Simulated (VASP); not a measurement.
Here is a VASP 6.6.1 calculation.

Contents of INCAR:

```
PREC     = Accurate       # precision mode
ENCUT    = 520            # plane-wave cutoff, eV
EDIFF    = 1E-6           # SCF threshold, eV
ISMEAR   = 1              # smearing method
SIGMA    = 0.1            # smearing width, eV
LREAL    = F              # projectors in reciprocal space
LASPH    = T              # aspherical terms in the spheres
NELM     = 100            # most SCF steps
ALGO     = Normal         # electronic algorithm
ISIF     = 2              # what is computed and relaxed
LWAVE    = F              # write WAVECAR
LCHARG   = T              # write CHGCAR
LDIPOL   = T            
IDIPOL   = 3            
DIPOL    = 0.5 0.5 0.500
GGA      = PS             # functional
LELF     = T              # ELF
LVHAR    = T            
LVACPOTAV= T            
NBANDS   = 28             # bands
```

The input KPOINTS:

```
Automatic mesh
0
Gamma
  8 12 1
```

POSCAR

```
Al
1.0
    4.0144529650      0.0000000000      0.0000000000
    0.0000000000      2.8386469140      0.0000000000
    0.0000000000      0.0000000000     30.1932345700
Al
11
Direct
    0.0000000000      0.0000000000      0.2649600188
    0.5000000000      0.5000000000      0.3119680151
    0.0000000000      0.0000000000      0.3589760113
    0.5000000000      0.5000000000      0.4059840075
    0.0000000000      0.0000000000      0.4529920038
    0.5000000000      0.5000000000      0.5000000000
    0.0000000000      0.0000000000      0.5470079962
    0.5000000000      0.5000000000      0.5940159925
    0.0000000000      0.0000000000      0.6410239887
    0.5000000000      0.5000000000      0.6880319849
    0.0000000000      0.0000000000      0.7350399812
```

Potentials or basis: VASP PAW PBE potentials, release 64 (Al).

Launch:

```sh
$ cat potpaw_PBE.64/Al/POTCAR > POTCAR
$ mpirun -np 1 vasp_std > vasp.out
```

**Question.** Predict the largest force.

**Answer.** 0.206 eV/Å.

Forces on the atoms (eV/Å):
```
Al   0.000  0.000  0.180
Al   0.000  0.000 -0.206
Al   0.000  0.000  0.000
Al   0.000  0.000 -0.043
Al   0.000  0.000  0.032
Al   0.000  0.000  0.000
Al   0.000  0.000 -0.032
Al   0.000  0.000  0.043
Al   0.000  0.000  0.000
Al   0.000  0.000  0.206
Al   0.000  0.000 -0.180
```

Caveat: the PAW data sets were made with another functional, which shifts forces and pressure a little.

The PBEsol single point behind this (11 atoms in its input) took 7.4 min (wall time) on one MPI rank of Intel Xeon Platinum 8488C (Sapphire Rapids). The host was shared with other jobs, which can slow a run.
